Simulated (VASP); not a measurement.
Write the native input for VASP 6.6.1 that does the following.

| Item | Value |
| --- | --- |
| Task | single point |
| Functional | r2SCAN |
| Potentials or basis | VASP PAW PBE potentials, release 64 (Hf_pv) |
| Cutoff | 520 eV |
| k mesh | 20 × 20 × 20 |
| Occupations | gaussian, width 0.15 eV |
| Spin | no spin polarisation |
| Dipole correction | no |
| Further INCAR settings | ALGO = Normal; EDIFF = 1e-06; NBANDS = 11 |

Hf:

```
Hf
1.0
    -2.65318    1.89513    1.89513
     1.89513   -2.65318    1.89513
     1.89513    1.89513   -2.65318
Hf
1
Direct
  0.00000 0.00000 0.00000
```

This cell differs from its parent crystal: ratio of the length along [111] to the lengths across it x 0.5, volume and fractional coordinates fixed.

The input as run:

POSCAR

```
Hf
1.0
   -2.6531837442      1.8951312459      1.8951312459
    1.8951312459     -2.6531837442      1.8951312459
    1.8951312459      1.8951312459     -2.6531837442
Hf
1
Direct
    0.0000000000      0.0000000000      0.0000000000
```

INCAR.step1

```
SYSTEM = Hf
  ALGO = Normal
  EDIFF = 1E-4
  ENCUT = 520
  GGA = PE
  ISMEAR = 0
  LASPH = .True.
  LCHARG = .False.
  LREAL = .False.
  LWAVE = .True.
  NBANDS = 11
  NELM = 80
  PREC = Accurate
  SIGMA = 0.15
```

INCAR.step2

```
SYSTEM = Hf
  ALGO = Normal
  EDIFF = 1E-6
  ENCUT = 520
  ISIF = 2
  ISMEAR = 0
  ISTART = 1
  LASPH = .True.
  LCHARG = .True.
  LELF = .True.
  LMIXTAU = .True.
  LREAL = .False.
  LVHAR = .True.
  LWAVE = .False.
  METAGGA = R2SCAN
  NBANDS = 11
  NELM = 80
  PREC = Accurate
  SIGMA = 0.15
```

KPOINTS

```
k-points
0
Gamma
  20 20 20
  0 0 0
```

Potentials or basis: VASP PAW PBE potentials, release 64 (Hf_pv).

Run with:

```bash
$ cat potpaw_PBE.64/Hf_pv/POTCAR > POTCAR
$ cp INCAR.step1 INCAR
$ mpirun -np 1 vasp_std > vasp.out
$ cp INCAR.step2 INCAR
$ mpirun -np 1 vasp_std > vasp.out
```

It gave:

The pressure is 54.7 GPa and the band gap on the k mesh is zero (bands 5 and 6 overlap by 3.71 eV).

Caveat: atoms lie so close that the PAW spheres overlap strongly, which falsifies energies and pressures; the cell stands under pressure; the PAW data sets were made with another functional, which shifts forces and pressure a little; spin-orbit coupling is left out, which moves the levels of the heavy elements.

Run time: 38 min on 1 thread of Intel Xeon 8259CL, with other jobs on the host, peak memory 0.3 GiB.
